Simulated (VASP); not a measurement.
# Hf2SiO6 (I4/mmm) in VASP: single point with PBE

Aim: the single point of Hf2SiO6 with PBE.

All numbers are computed with VASP 6.6.1; they aren't measurements. Logs are shortened: lines on timing, memory, paths and dates and some standing lists are left out, and cuts for length are marked.

### Step 1. The cell of the first run

Symmetry: I4/mmm, No. 139, tetragonal system. The conventional cell has a = 3.499 Å, b = 3.499 Å, c = 14.959 Å, α = 90.00°, β = 90.00°, γ = 90.00°. Within 2.9 Å of Hf (site symmetry 4mm) lie 8 O at 2.17 to 2.18 Å. Within 2.8 Å of Si (site symmetry 4/mmm) lie 8 O at 2.09 Å. O (site symmetry 2mm) has 2 Si at 2.09 Å and 2 Hf at 2.18 Å and 6 O at 2.30 to 2.59 Å within 2.8 Å. Within 2.9 Å of O (site symmetry -4m2) lie 4 Hf at 2.17 Å and 6 O at 2.47 to 2.59 Å.

### Step 2. Single point, PBE

Contents of INCAR:

```
SYSTEM = Hf2SiO6
PREC     = Accurate       ! precision mode
ENCUT    = 520            ! plane-wave cutoff, eV
EDIFF    = 1E-6           ! SCF threshold, eV
ISMEAR   = 0              ! smearing method
SIGMA    = 0.1            ! smearing width, eV
LREAL    = .FALSE.        ! projectors in reciprocal space
LASPH    = .TRUE.         ! aspherical terms in the spheres
NELM     = 60             ! most SCF steps
ALGO     = Normal         ! electronic algorithm
ISIF     = 2              ! what is computed and relaxed
LWAVE    = .FALSE.        ! write WAVECAR
LCHARG   = .TRUE.         ! write CHGCAR
GGA      = PE             ! functional
LELF     = .TRUE.         ! ELF
LVHAR    = .TRUE.       
NBANDS   = 40             ! bands
```

Contents of KPOINTS:

```
regular mesh
0
G
  6 6 6
  0 0 0
```

Contents of POSCAR:

```
Hf2SiO6
1.0
   -1.7493322548      1.7493322548      7.4793813760
    1.7493322548     -1.7493322548      7.4793813760
    1.7493322548      1.7493322548     -7.4793813760
Hf Si O
2 1 6
Direct
    0.6638831614      0.6638831614      0.0000000000
    0.3361168386      0.3361168386      0.0000000000
    0.0000000000      0.0000000000      0.0000000000
    0.0769089865      0.5769089865      0.5000000000
    0.7500000000      0.2500000000      0.5000000000
    0.4230910135      0.9230910135      0.5000000000
    0.2500000000      0.7500000000      0.5000000000
    0.9230910135      0.4230910135      0.5000000000
    0.5769089865      0.0769089865      0.5000000000
```

Potentials or basis: VASP PAW PBE potentials, release 64 (Hf_pv, Si, O).

On the command line:

```console
> cat potpaw_PBE.64/Hf_pv/POTCAR potpaw_PBE.64/Si/POTCAR potpaw_PBE.64/O/POTCAR > POTCAR
> mpirun -np 1 vasp_std > vasp.out
```

OUTCAR:

```text
SYSTEM = Hf2SiO6
   PREC = Accurate
   ENCUT = 520
   EDIFF = 1E-6
   ISMEAR = 0
   LREAL = .FALSE.
   LASPH = .TRUE.
   NELM = 60
   ISIF = 2
   GGA = PE

 ion  position               nearest neighbor table
   1  0.664  0.664  0.000-   7 2.17   5 2.17   5 2.17   7 2.17   4 2.18   9 2.18   9 2.18   4 2.18
                             3 3.48   3 3.48   3 3.48   3 3.48   2 3.57   2 3.57   2 3.57   2 3.57
   2  0.336  0.336  0.000-   5 2.17   7 2.17   7 2.17   5 2.17   6 2.18   8 2.18   8 2.18   6 2.18
                             3 3.48   3 3.48   3 3.48   3 3.48   1 3.57   1 3.57   1 3.57   1 3.57
   3  0.000  0.000  0.000-   9 2.09   4 2.09   8 2.09   6 2.09   4 2.09   9 2.09   6 2.09   8 2.09
                             1 3.48   2 3.48   1 3.48   2 3.48   1 3.48   2 3.48   1 3.48   2 3.48
   4  0.077  0.577  0.500-   3 2.09   3 2.09   1 2.18   1 2.18
   5  0.750  0.250  0.500-   2 2.17   1 2.17   2 2.17   1 2.17
   6  0.423  0.923  0.500-   3 2.09   3 2.09   2 2.18   2 2.18
   7  0.250  0.750  0.500-   2 2.17   1 2.17   2 2.17   1 2.17
   8  0.923  0.423  0.500-   3 2.09   3 2.09   2 2.18   2 2.18
   9  0.577  0.077  0.500-   3 2.09   3 2.09   1 2.18   1 2.18

  LATTYP: Found a body centered tetragonal cell.
 ALAT       =     3.4986645096
 C/A-ratio  =     4.2755636361

  Lattice vectors:

 A1 = (  -1.7493322548,   1.7493322548,   7.4793813760)
 A2 = (   1.7493322548,  -1.7493322548,   7.4793813760)
 A3 = (   1.7493322548,   1.7493322548,  -7.4793813760)

Analysis of symmetry for initial positions (statically):
=====================================================================
 Subroutine PRICEL returns:
 Original cell was already a primitive cell.

 Routine SETGRP: Setting up the symmetry group for a
 body centered tetragonal supercell.

 Subroutine GETGRP returns: Found 16 space group operations
 (whereof 16 operations were pure point group operations)
 out of a pool of 16 trial point group operations.

The static configuration has the point symmetry D_4h.

Analysis of symmetry for dynamics (positions and initial velocities):
=====================================================================
 Subroutine PRICEL returns:
 Original cell was already a primitive cell.

 Routine SETGRP: Setting up the symmetry group for a
 body centered tetragonal supercell.

 Subroutine GETGRP returns: Found 16 space group operations
 (whereof 16 operations were pure point group operations)
 out of a pool of 16 trial point group operations.

The dynamic configuration has the point symmetry D_4h.

 Subroutine INISYM returns: Found 16 space group operations
 (whereof 16 operations are pure point group operations),
 and found     1 'primitive' translations

----------------------------------------------------------------------------------------

                                     Primitive cell

  volume of cell :      91.5525

  direct lattice vectors                    reciprocal lattice vectors
    -1.749332255  1.749332255  7.479381376     0.000000000  0.285823347  0.066850449
     1.749332255 -1.749332255  7.479381376     0.285823347  0.000000000  0.066850449
     1.749332255  1.749332255 -7.479381376     0.285823347  0.285823347  0.000000000

  length of vectors
     7.877910411  7.877910411  7.877910411     0.293536996  0.293536996  0.404215254

  position of ions in fractional coordinates (direct lattice)
     0.663883161  0.663883161  0.000000000
     0.336116839  0.336116839  0.000000000
     0.000000000  0.000000000  0.000000000
     0.076908987  0.576908987  0.500000000
     0.750000000  0.250000000  0.500000000
     0.423091013  0.923091013  0.500000000
     0.250000000  0.750000000  0.500000000
     0.923091013  0.423091013  0.500000000
     0.576908987  0.076908987  0.500000000

  ion indices of the primitive-cell ions
   primitive index   ion index
                 1           1
                 2           2
                 3           3
                 4           4
                 5           5
                 6           6
                 7           7
                 8           8
                 9           9

----------------------------------------------------------------------------------------

 KPOINTS: regular mesh

Automatic generation of k-mesh.
 Grid dimensions read from file:
 generate k-points for:    6    6    6

 Generating k-lattice:

  Cartesian coordinates                     Fractional coordinates (reciprocal lattice)
     0.000000000  0.047637224  0.011141741     0.166666667  0.000000000 -0.000000000
     0.047637224  0.000000000  0.011141741     0.000000000  0.166666667 -0.000000000
     0.047637224  0.047637224  0.000000000     0.000000000  0.000000000  0.166666667

  Length of vectors
     0.048922833  0.048922833  0.067369209

  Shift w.r.t. Gamma in fractional coordinates (k-lattice)
     0.000000000  0.000000000  0.000000000

 Subroutine IBZKPT returns following result:
 ===========================================

 Found     30 irreducible k-points:

 Following reciprocal coordinates:
            Coordinates               Weight
  0.000000  0.000000  0.000000      1.000000
  0.166667  0.000000  0.000000      8.000000
  0.333333  0.000000  0.000000      8.000000
  0.500000  0.000000  0.000000      4.000000
  0.166667  0.166667  0.000000      8.000000
  0.333333  0.166667  0.000000     16.000000
[... 16 lines left out ...]
 -0.333333 -0.333333  0.166667      8.000000
 -0.166667 -0.333333  0.166667      8.000000
 [... further k-points ...]
   k-points           NKPTS =     30   k-points in BZ     NKDIM =     30   number of bands    NBANDS=     40
   number of dos      NEDOS =    301   number of ions     NIONS =      9
   total plane-waves  NPLWV = 216000
   dimension x,y,z NGX =    60 NGY =   60 NGZ =   60
   dimension x,y,z NGXF=   120 NGYF=  120 NGZF=  120
   ions per type =               2   1   6
   NGX,Y,Z   is equivalent  to a cutoff of  12.66, 12.66, 12.66 a.u.
   NGXF,Y,Z  is equivalent  to a cutoff of  25.32, 25.32, 25.32 a.u.
 SYSTEM =  Hf2SiO6
   PREC   = accura    normal or accurate (medium, high low for compatibility)
   ISTART =      0    job   : 0-new  1-cont  2-samecut
   ICHARG =      2    charge: 1-file 2-atom 10-const
   ISPIN  =      1    spin polarized calculation?
   LNONCOLLINEAR =      F non collinear calculations
   LSORBIT =      F    spin-orbit coupling
   LASPH  =      T    aspherical Exc in radial PAW
   ENCUT  =  520.0 eV  38.22 Ry    6.18 a.u.  14.65 14.65 14.65*2*pi/ulx,y,z
   NELM   =     60;   NELMIN=  2; NELMDL= -5     # of ELM steps
   EDIFF  = 0.1E-05   stopping-criterion for ELM
   LREAL  =      F    real-space projection
   EDIFFG = 0.1E-04   stopping-criterion for IOM
   NSW    =      0    number of steps for IOM
   IBRION =     -1    ionic relax: 0-MD 1-quasi-New 2-CG
   NFREE  =      0    steps in history (QN), initial steepest desc. (CG)
   ISIF   =      2    stress and relaxation
   ISYM   =      2    0-nonsym 1-usesym 2-fastsym
   POTIM  = 0.5000    time-step for ionic-motion
   TEBEG  =    0.0;   TEEND  =   0.0 temperature during run
   PSTRESS=    0.0 pullay stress
   NELECT =      60.0000    total number of electrons
   NUPDOWN=      -1.0000    fix difference up-down
   EMIN   =  10.00;   EMAX   =-10.00  energy-range for DOS
   EFERMI =   0.00;   METHOD = LEGACY
   ISMEAR =     0;   SIGMA  =   0.10  broadening in eV -4-tet -1-fermi 0-gaus
   EFERMI_NEDOS =   21; number of points for ismear=-14 and -15
   IALGO  =     38    algorithm
   IMIX   =      4    mixing-type and parameters
     AMIX     =   0.40;   BMIX     =  1.00
     AMIX_MAG =   1.60;   BMIX_MAG =  1.00
  volume/ion in A,a.u.               =      10.17        68.65
  Fermi-wavevector in a.u.,A,eV,Ry     =   1.422007  2.687204 27.512405  2.022105
  Thomas-Fermi vector in A             =   2.542757
   LORBIT       =      0    0 simple, 1 ext, 2 COOP (PROOUT), +10 PAW based schemes
   GGA     = PE    functional components
   LHFCALC =     F    Hartree Fock is set to
   AEXX    =    0.0000 exact exchange contribution
   IVDW    =     0    specifies the selected vdW correction
   LEPSILON=     F    determine dielectric tensor
   LRPA    =     F    only Hartree local field effects (RPA)
 non-spin polarized calculation
 Gauss-broadening in eV      SIGMA  =   0.10
  energy-cutoff  :      520.00
  volume of cell :       91.55
 maximum number of plane-waves:      2511
 NGX is ok and might be reduce to    60
   NGX = 29   NGY = 29   NGZ = 29

 number of electron      60.0000004 magnetization

 Free energy of the ion-electron system (eV)
  ---------------------------------------------------
  ext. energy  EPLUGINS =         0.00000000
  ---------------------------------------------------
  free energy    TOTEN  =       -79.32923926 eV

  energy without entropy =      -79.32923658  energy(sigma->0) =      -79.32923792

 E-fermi :   5.5864     XC(G=0): -11.8257

 val. band max:        5.3298207938   @ k =   0.5000   0.5000   0.0000
 cond. band min:       5.8174140180   @ k =   0.0000   0.0000   0.0000
 fundamental gap:      0.4875932242
 Fermi energy:         5.5864267806

 k-point     1 :       0.0000    0.0000    0.0000
  band No.  band energies     occupation
      1     -24.8675      2.00000
      2     -24.6059      2.00000
      3     -24.6059      2.00000
      4     -24.5887      2.00000
      5     -24.5418      2.00000
      6     -24.5418      2.00000
[... 32 lines left out ...]
     39      12.6040      0.00000
     40      13.0817      0.00000

 k-point     2 :       0.1667    0.0000    0.0000
  band No.  band energies     occupation
      1     -24.8430      2.00000
      2     -24.7035      2.00000
      3     -24.6141      2.00000
      4     -24.5977      2.00000
      5     -24.5644      2.00000
      6     -24.5422      2.00000
[... 32 lines left out ...]
     39      12.8270      0.00000
     40      13.0188      0.00000

 k-point     3 :       0.3333    0.0000    0.0000
  band No.  band energies     occupation
      1     -24.8599      2.00000
      2     -24.8524      2.00000
      3     -24.6745      2.00000
      4     -24.5782      2.00000
      5     -24.5694      2.00000
      6     -24.5461      2.00000
[... 32 lines left out ...]
     39      13.1370      0.00000
     40      13.4676      0.00000

 k-point     4 :       0.5000    0.0000    0.0000
  band No.  band energies     occupation
      1     -24.9206      2.00000
      2     -24.9193      2.00000
      3     -24.6145      2.00000
      4     -24.6119      2.00000
      5     -24.5584      2.00000
      6     -24.5582      2.00000
[... 32 lines left out ...]
     39      13.5040      0.00000
     40      13.7331      0.00000
[... 772 lines left out ...]
     39      13.3257      0.00000
     40      13.6990      0.00000

 k-point    23 :      -0.3333   -0.3333    0.1667
  band No.  band energies     occupation
      1     -24.8187      2.00000
      2     -24.6947      2.00000
      3     -24.6912      2.00000
      4     -24.6264      2.00000
      5     -24.5990      2.00000
      6     -24.5474      2.00000
[... 32 lines left out ...]
     39      13.0514      0.00000
     40      13.5813      0.00000

 k-point    24 :      -0.1667   -0.3333    0.1667
  band No.  band energies     occupation
      1     -24.8412      2.00000
      2     -24.7045      2.00000
      3     -24.6135      2.00000
      4     -24.5978      2.00000
      5     -24.5661      2.00000
      6     -24.5421      2.00000
[... 32 lines left out ...]
     39      12.9507      0.00000
     40      13.0474      0.00000

 [... further k-points ...]

------------------------ aborting loop because EDIFF is reached ----------------------------------------

  FORCE on cell =-STRESS in cart. coord.  units (eV):
  Direction    XX          YY          ZZ          XY          YZ          ZX
  --------------------------------------------------------------------------------------
  -------------------------------------------------------------------------------------
  Total       -1.4397107     -1.4397107     -1.6273676      0.0000000     -0.0000000      0.0000000
  in kB      -25.1950673    -25.1950673    -28.4790816      0.0000000     -0.0000000      0.0000000
  external PRESSURE =     -26.2897387 kB  Pullay stress =       0.0000000 kB

 VOLUME and BASIS-vectors are now :
 -----------------------------------------------------------------------------
  energy-cutoff  :      520.00
  volume of cell :       91.55
      direct lattice vectors                 reciprocal lattice vectors
    -1.749332255  1.749332255  7.479381376     0.000000000  0.285823347  0.066850449
     1.749332255 -1.749332255  7.479381376     0.285823347  0.000000000  0.066850449
     1.749332255  1.749332255 -7.479381376     0.285823347  0.285823347  0.000000000

 POSITION                                       TOTAL-FORCE (eV/Angst)
 -----------------------------------------------------------------------------------
      0.00000      0.00000      9.93087        -0.000000     -0.000000      0.026770
      0.00000      0.00000      5.02789        -0.000000     -0.000000     -0.026770
      0.00000      0.00000      0.00000         0.000000      0.000000     -0.000000
      1.74933      0.00000      1.15046         0.000000      0.000000      0.145237
      0.00000      1.74933      3.73969         0.000000      0.000000     -0.000000
      1.74933      0.00000      6.32892        -0.000000     -0.000000     -0.145237
      1.74933      0.00000      3.73969         0.000000      0.000000     -0.000000
      0.00000      1.74933      6.32892         0.000000      0.000000     -0.145237
      0.00000      1.74933      1.15046        -0.000000     -0.000000      0.145237
 -----------------------------------------------------------------------------------
    total drift:                               -0.000000     -0.000000      0.000000

  FREE ENERGIE OF THE ION-ELECTRON SYSTEM (eV)
  ---------------------------------------------------
  free  energy   TOTEN  =       -79.3292392620 eV

  energy  without entropy=      -79.3292365849  energy(sigma->0) =      -79.32923792
```

It took 4.8 min on 1 thread of Intel Xeon Platinum 8488C (Sapphire Rapids), shared host; peak memory 0.51 GiB.

Results:

```yaml
Free_energy: -79.3292 eV
Pressure: -2.6 GPa
Largest_force: 0.145 eV/Å
Band_gap_on_the_k_mesh: 0.49 eV (least direct gap 1.13 eV)
```

Forces in eV/Å, atoms in the order of the input:
```
Hf   0.000  0.000  0.027
Hf   0.000  0.000 -0.027
Si   0.000  0.000  0.000
O    0.000  0.000  0.145
O    0.000  0.000  0.000
O    0.000  0.000 -0.145
O    0.000  0.000  0.000
O    0.000  0.000 -0.145
O    0.000  0.000  0.145
```

Caveat: semilocal functionals underestimate gaps, and a narrow one can read as zero; spin-orbit coupling is left out, which moves the levels of the heavy elements.
